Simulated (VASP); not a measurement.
# Cr (P6/mmm) in VASP: relaxation of cell and atoms with PBE

Aim: the relaxation of cell and atoms of Cr with PBE.

Everything below comes from runs of VASP 6.6.1. Logs are shortened: lines on timing, memory, paths and dates and some standing lists are left out, and cuts for length are marked.

## 1. The cell of the first run

The structure is hexagonal, space group P6/mmm (No. 191). Conventional cell: a = 2.497 Å, b = 2.497 Å, c = 2.288 Å, α = 90.00°, β = 90.00°, γ = 120.00°. Cr (site symmetry 6/mmm) has 8 Cr at 2.29 to 2.50 Å within 3.0 Å.

This isn't the form of Cr at room conditions, which is bcc.

## 2. Relaxation of cell and atoms, PBE

INCAR reads:

```
SYSTEM = Cr
PREC = Accurate
ENCUT = 600
EDIFF = 1E-7
ISMEAR = 0
SIGMA = 0.1
LREAL = .FALSE.
LASPH = .TRUE.
NELM = 100
ALGO = Fast
ISIF = 3
LWAVE = .FALSE.
LCHARG = .FALSE.
GGA = PE
IBRION = 2
NSW = 100
EDIFFG = -0.01
```

KPOINTS reads:

```
Automatic mesh
0
G
  27 27 24
  0 0 0
```

POSCAR reads:

```
Cr
1.0
    2.4973049706      0.0000000000      0.0000000000
   -1.2486524853      2.1627295455      0.0000000000
    0.0000000000      0.0000000000      2.2877652940
Cr
1
Direct
    0.0000000000      0.0000000000      0.0000000000
```

Potentials or basis: VASP PAW PBE potentials, release 64 (Cr_pv).

Run with:

```sh
cat potpaw_PBE.64/Cr_pv/POTCAR > POTCAR
mpirun -np 1 vasp_std > vasp.out
```

OUTCAR:

```text
SYSTEM = Cr
   PREC = Accurate
   ENCUT = 600
   EDIFF = 1E-7
   ISMEAR = 0
   LREAL = .FALSE.
   LASPH = .TRUE.
   NELM = 100
   ISIF = 3
   GGA = PE
   IBRION = 2
   NSW = 100
   EDIFFG = -0.01

 ion  position               nearest neighbor table
   1  0.000  0.000  0.000-

  LATTYP: Found a hexagonal cell.
 ALAT       =     2.4973049706
 C/A-ratio  =     0.9160936774

  Lattice vectors:

 A1 = (   2.4973049706,   0.0000000000,   0.0000000000)
 A2 = (  -1.2486524853,   2.1627295455,   0.0000000000)
 A3 = (   0.0000000000,   0.0000000000,   2.2877652940)

Analysis of symmetry for initial positions (statically):
=====================================================================
 Subroutine PRICEL returns:
 Original cell was already a primitive cell.

 Routine SETGRP: Setting up the symmetry group for a
 hexagonal supercell.

 Subroutine GETGRP returns: Found 24 space group operations
 (whereof 24 operations were pure point group operations)
 out of a pool of 24 trial point group operations.

The static configuration has the point symmetry D_6h.

Analysis of symmetry for dynamics (positions and initial velocities):
=====================================================================
 Subroutine PRICEL returns:
 Original cell was already a primitive cell.

 Routine SETGRP: Setting up the symmetry group for a
 hexagonal supercell.

 Subroutine GETGRP returns: Found 24 space group operations
 (whereof 24 operations were pure point group operations)
 out of a pool of 24 trial point group operations.

The dynamic configuration has the point symmetry D_6h.

 Subroutine INISYM returns: Found 24 space group operations
 (whereof 24 operations are pure point group operations),
 and found     1 'primitive' translations

----------------------------------------------------------------------------------------

                                     Primitive cell

  volume of cell :      12.3562

  direct lattice vectors                    reciprocal lattice vectors
     2.497304971  0.000000000  0.000000000     0.400431670  0.231189332  0.000000000
    -1.248652485  2.162729545  0.000000000     0.000000000  0.462378665  0.000000000
     0.000000000  0.000000000  2.287765294     0.000000000  0.000000000  0.437107776

  length of vectors
     2.497304971  2.497304971  2.287765294     0.462378665  0.462378665  0.437107776

  position of ions in fractional coordinates (direct lattice)
[... 96 lines left out ...]
     AMIX     =   0.40;   BMIX     =  1.00
     AMIX_MAG =   1.60;   BMIX_MAG =  1.00
  volume/ion in A,a.u.               =      12.36        83.38
  Fermi-wavevector in a.u.,A,eV,Ry     =   1.621213  3.063649 35.760636  2.628333
  Thomas-Fermi vector in A             =   2.715026
   LORBIT       =      0    0 simple, 1 ext, 2 COOP (PROOUT), +10 PAW based schemes
   GGA     = PE    functional components
   LHFCALC =     F    Hartree Fock is set to
   AEXX    =    0.0000 exact exchange contribution
   IVDW    =     0    specifies the selected vdW correction
   LEPSILON=     F    determine dielectric tensor
   LRPA    =     F    only Hartree local field effects (RPA)
 conjugate gradient relaxation of ions
 non-spin polarized calculation
 RMM-DIIS sequential band-by-band and
 Gauss-broadening in eV      SIGMA  =   0.10
  energy-cutoff  :      600.00
  volume of cell :       12.36
 maximum number of plane-waves:       435
 NGX is ok and might be reduce to    20
   NGX =  9   NGY =  9   NGZ =  9

--------------------------------------- Ionic step        1  -------------------------------------------

 number of electron      11.9999994 magnetization

 Free energy of the ion-electron system (eV)
  ---------------------------------------------------
  ext. energy  EPLUGINS =         0.00000000
  ---------------------------------------------------
  free energy    TOTEN  =        -8.76661097 eV

  energy without entropy =       -8.76006049  energy(sigma->0) =       -8.76333573

------------------------ aborting loop because EDIFF is reached ----------------------------------------

  FORCE on cell =-STRESS in cart. coord.  units (eV):
  Direction    XX          YY          ZZ          XY          YZ          ZX
  --------------------------------------------------------------------------------------
  -------------------------------------------------------------------------------------
  Total        0.1072093      0.1072093     -0.4861976      0.0000000     -0.0000000      0.0000000
  in kB       13.9013818     13.9013818    -63.0431769      0.0000000     -0.0000000      0.0000000
  external PRESSURE =     -11.7468045 kB  Pullay stress =       0.0000000 kB
[... 127 lines left out ...]
--------------------------------------- Ionic step        5  -------------------------------------------

 number of electron      12.0000008 magnetization

 Free energy of the ion-electron system (eV)
  ---------------------------------------------------
  ext. energy  EPLUGINS =         0.00000000
  ---------------------------------------------------
  free energy    TOTEN  =        -8.77236858 eV

  energy without entropy =       -8.76491376  energy(sigma->0) =       -8.76864117

 E-fermi :  10.1418     XC(G=0): -13.2398

 val. band max:       10.1413332048   @ k =   0.0370   0.0370   0.4167
 cond. band min:      10.1445232873   @ k =   0.2963   0.0370   0.3750
 fundamental gap:      0.0031900825
 Fermi energy:        10.1417600557

 k-point     1 :       0.0000    0.0000    0.0000
  band No.  band energies     occupation
      1     -32.4133      2.00000
      2     -32.4133      2.00000
      3     -32.1651      2.00000
      4       2.6314      2.00000
      5       6.8710      2.00000
      6       9.5594      2.00000
      7       9.5594      2.00000
      8      12.8353      0.00000
      9      12.8353      0.00000
     10      17.6929      0.00000
[... 287 lines left out ...]
 k-point    24 :       0.3704    0.0370    0.0000
  band No.  band energies     occupation
      1     -33.1110      2.00000
      2     -32.5796      2.00000
      3     -32.0961      2.00000
      4       6.0202      2.00000
      5       7.4231      2.00000
      6       9.3747      2.00000
      7      11.4964      0.00000
      8      12.3236      0.00000
      9      12.5516      0.00000
     10      17.6874      0.00000

 [... further k-points ...]

------------------------ aborting loop because EDIFF is reached ----------------------------------------

  FORCE on cell =-STRESS in cart. coord.  units (eV):
  Direction    XX          YY          ZZ          XY          YZ          ZX
  --------------------------------------------------------------------------------------
  -------------------------------------------------------------------------------------
  Total       -0.0001538     -0.0001538     -0.0089411      0.0000000     -0.0000000      0.0000000
  in kB       -0.0200879     -0.0200879     -1.1674220      0.0000000     -0.0000000      0.0000000
  external PRESSURE =      -0.4025326 kB  Pullay stress =       0.0000000 kB
[... 16 lines left out ...]
  FREE ENERGIE OF THE ION-ELECTRON SYSTEM (eV)
  ---------------------------------------------------
  free  energy   TOTEN  =        -8.7723685802 eV

  energy  without entropy=       -8.7649137564  energy(sigma->0) =       -8.76864117

 reached required accuracy - stopping structural energy minimisation
```

OSZICAR:

```text
N       E                     dE             d eps       ncg     rms          rms(c)
[... 51 lines left out ...]
RMM:   2    -0.877242106041E+01    0.47511E-02   -0.20032E-02 19505   0.188E+00    0.115E-01
RMM:   3    -0.877239299141E+01    0.28069E-04   -0.11225E-03 19500   0.372E-01    0.536E-02
RMM:   4    -0.877237145580E+01    0.21536E-04   -0.13528E-04 19523   0.132E-01    0.225E-02
RMM:   5    -0.877236963204E+01    0.18238E-05   -0.38444E-05 19525   0.957E-02    0.974E-03
RMM:   6    -0.877236876351E+01    0.86853E-06   -0.10496E-05 19567   0.507E-02    0.235E-03
RMM:   7    -0.877236875411E+01    0.93933E-08   -0.21580E-06 21537   0.248E-02    0.104E-03
RMM:   8    -0.877236857293E+01    0.18118E-06   -0.15965E-07 12612   0.489E-03    0.158E-04
RMM:   9    -0.877236858016E+01   -0.72291E-08   -0.24541E-08 10114   0.226E-03
   5 F= -.87723686E+01 E0= -.87686412E+01  d E =-.239257E-03
```

CONTCAR:

```text
Cr
   1.00000000000000
     2.5151016459676625    0.0000000000000000    0.0000000000000000
    -1.2575508229838313    2.1781419184705118    0.0000000000000000
     0.0000000000000000   -0.0000000000000000    2.2399103498033539
  Cr
     1
Direct
     0.0000000000000000    0.0000000000000000    0.0000000000000000

  0.00000000E+00  0.00000000E+00  0.00000000E+00
```

Run time: 3 min. Hardware: 1 thread of Intel Xeon 6975P-C (Granite Rapids), shared host; peak memory 0.28 GiB.

Results:

| Property | Result |
| --- | --- |
| Free energy | -8.7724 eV |
| Relaxed volume | 12.27 Å³/atom |
| Relaxed cell | a = 2.515 Å, b = 2.515 Å, c = 2.240 Å, α = 90.00°, β = 90.00°, γ = 120.00° |
| Space group after relaxing (to 0.1 Å) | P6/mmm (No. 191) |
| Energy gained by relaxing | 5.8 meV/atom |
| Ionic steps | 5 |
| Pressure after relaxing | 0.0 GPa |
| Band gap on the k mesh | zero (bands 6 and 7 overlap by 1.08 eV) |

The path:
| step | energy change (eV) | largest force (eV/Å) | pressure (GPa) | volume (Å³) |
| --- | --- | --- | --- | --- |
| 1 | 0.0000 | 0.0000 | -1.17 | 12.36 |
| 2 | -0.0054 | 0.0000 | 1.32 | 12.19 |
| 3 | -0.0055 | 0.0000 | 0.97 | 12.21 |
| 4 | -0.0056 | 0.0000 | -0.96 | 12.33 |
| 5 | -0.0058 | 0.0000 | -0.04 | 12.27 |

Final structure:
```cif
data_structure
_symmetry_space_group_name_H-M 'P 1'
_symmetry_Int_Tables_number 1
_cell_length_a 2.5151
_cell_length_b 2.5151
_cell_length_c 2.2399
_cell_angle_alpha 90.000
_cell_angle_beta 90.000
_cell_angle_gamma 120.000
_cell_volume 12.27
loop_
_atom_site_label
_atom_site_type_symbol
_atom_site_fract_x
_atom_site_fract_y
_atom_site_fract_z
_atom_site_occupancy
Cr1 Cr 0.00000 0.00000 0.00000 1
```

Levels at points of the mesh, in eV from the Fermi level:
| k point | band 3 | band 4 | band 5 | band 6 | band 7 | band 8 | band 9 | band 10 |
| --- | --- | --- | --- | --- | --- | --- | --- | --- |
| (0.00, 0.00, 0.00) | -42.31 | -7.51 | -3.27 | -0.58 | -0.58 | 2.69 | 2.69 | 7.55 |
| (0.00, 0.00, 0.50) | -42.41 | -2.87 | -0.24 | 0.13 | 0.13 | 0.28 | 0.28 | 7.55 |

Caveat: the run has no spin polarisation.
